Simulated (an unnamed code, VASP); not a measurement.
## GePt in VASP and in the unnamed code

INCAR

```
  PREC = Accurate
  ENCUT = 600
  EDIFF = 1E-6
  ISMEAR = 0
  SIGMA = 0.1
  LREAL = False
  LASPH = True
  NELM = 100
  ALGO = Normal
  ISIF = 3
  LWAVE = False
  LCHARG = False
  GGA = PE
  IBRION = 2
  NSW = 90
  EDIFFG = -0.04
```

File KPOINTS:

```
regular mesh
0
Gamma
  6 6 4
```

Contents of POSCAR:

```
GePt
1.0
    1.7600176500     -2.8855881200      0.0000000000
    1.7600176500      2.8855881200      0.0000000000
    0.0000000000      0.0000000000      4.2569580000
Ge Pt
1 1
Direct
    0.5000000000      0.5000000000      0.0000000000
    0.5000000000      0.5000000000      0.5000000000
```

Input for the unnamed code:

```yaml
crystal:
  lattice:
    - [1.76001765, -2.88558812, 0.0]
    - [1.76001765, 2.88558812, 0.0]
    - [0.0, 0.0, 4.256958]
  atoms:
    - { symbol: Ge, position: [0.5, 0.5, 0.0] }
    - { symbol: Pt, position: [0.5, 0.5, 0.5] }
basis:
  ecutwfc: 420
kpoints:
  mp_grid: { grid: [6, 6, 4] }
hamiltonian:
  xc: pbe
scf:
  occupations: { method: gaussian, width: 0.1 }
  lower_state_search: "off"
output:
  forces: true
  stress: true
  eigenvalues: true
relax:
  adjacent_minimum: "off"
  f_tol: 0.04
  max_steps: 70
  cell: { stress_tol: 0.4 }
```

Alike in both runs: task relaxation of cell and atoms; functional PBE; k mesh 6 × 6 × 4; occupations gaussian, width 0.1 eV; no spin polarisation.

|  | VASP | unnamed code |
| --- | --- | --- |
| version | VASP 6.6.1 | unnamed code |
| potentials or method | VASP PAW PBE potentials, release 64 (Ge_d, Pt), cutoff 600 eV | scalar-relativistic, plane waves, PAW |
| valence electrons in the cell | 24 | 32 |

The unnamed code gave:

* gap on the k mesh at the Fermi level, each at its own relaxed structure (eV): none
* relaxed volume (Å³/atom): 17.18
* relaxed cell length with the largest relative difference (Å): 5.090

Task: Which values does VASP return?

Result: gap on the k mesh at the Fermi level, each at its own relaxed structure (eV): none; relaxed volume (Å³/atom): 17.17; relaxed cell length with the largest relative difference (Å): 5.093.

A gap of «none» marks a metal or a gap that the smearing closes. VASP's potentials hold 24 valence electrons a cell and the unnamed code's 32, so a difference there can come from the potentials and not from the codes.

The k mesh is coarse, so the values compare programs but aren't converged. Spin-orbit coupling is off throughout. Noted on VASP's run: the volume moved by over 15 %.

How long it took:

- unnamed code: 12 s of wall time on 1 thread of an Intel Xeon 6975P-C (Granite Rapids), started by `dft run input.yaml --threads 1 --pin off --max-ram 2560MiB --backend cpu --events-out ev --progress --plain --runs-dir out`.

Each time is that of a single run on a host shared with other jobs, which can slow it. The unnamed code's time covers its whole relaxation, of 12 steps. The unnamed code was a development build.
